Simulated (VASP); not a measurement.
Set up this calculation in VASP 6.6.1, as the native input.

```yaml
Task: single point
Functional: PBE
Potentials_or_basis: VASP PAW PBE potentials, release 64 (B, Rh_pv)
Cutoff: 500 eV
k_mesh: 6 × 6 × 6
Occupations: gaussian, width 0.1 eV
Spin: collinear spin, ferromagnetic start
Starting_moments: "[0.0, 0.0, 0.0, 1.0] μB"
Dipole_correction: no
Further_INCAR_settings: ALGO = Normal; EDIFF = 1e-06; NBANDS = 24
```

The structure of B3Rh lies in POSCAR:

```
B3Rh
1.0
    0.0000000000      2.5728481940      2.5728481940
    2.5728481940      0.0000000000      2.5728481940
    2.5728481940      2.5728481940      0.0000000000
B Rh
3 1
Direct
    0.2500000000      0.2500000000      0.2500000000
    0.7500000000      0.7500000000      0.7500000000
    0.5000000000      0.5000000000      0.5000000000
    0.0000000000      0.0000000000      0.0000000000
```

The cell was generated, and may not be a known phase.

The input as run:

INCAR

```
PREC = Accurate
ENCUT = 500
EDIFF = 1E-6
ISMEAR = 0
SIGMA = 0.1
LREAL = F
LASPH = T
NELM = 200
ALGO = Normal
ISIF = 2
LWAVE = F
LCHARG = T
ISPIN = 2
MAGMOM = 0 0 0 1
LORBIT = 11
LMAXMIX = 4
GGA = PE
LELF = T
LVHAR = T
NBANDS = 24
GGA_COMPAT = F
```

KPOINTS

```
regular mesh
0
Gamma
  6 6 6
```

Potentials or basis: VASP PAW PBE potentials, release 64 (B, Rh_pv).

Command:

```bash
$ cat potpaw_PBE.64/B/POTCAR potpaw_PBE.64/Rh_pv/POTCAR > POTCAR
$ mpirun -np 1 vasp_std > vasp.out
```

It gave:

```yaml
Pressure: 0.0 GPa
Band_gap_on_the_k_mesh: zero (filled and empty bands overlap)
Net_moment: 0.00 μB per cell
Valence_electrons_inside_the_program's_atomic_spheres: B 1.63, 1.51 (each value once); Rh 14.17
```

Run time: 21 s on 1 thread of Intel(R) Xeon(R) Processor (Emerald Rapids) (shared host), peak memory 0.18 GiB.
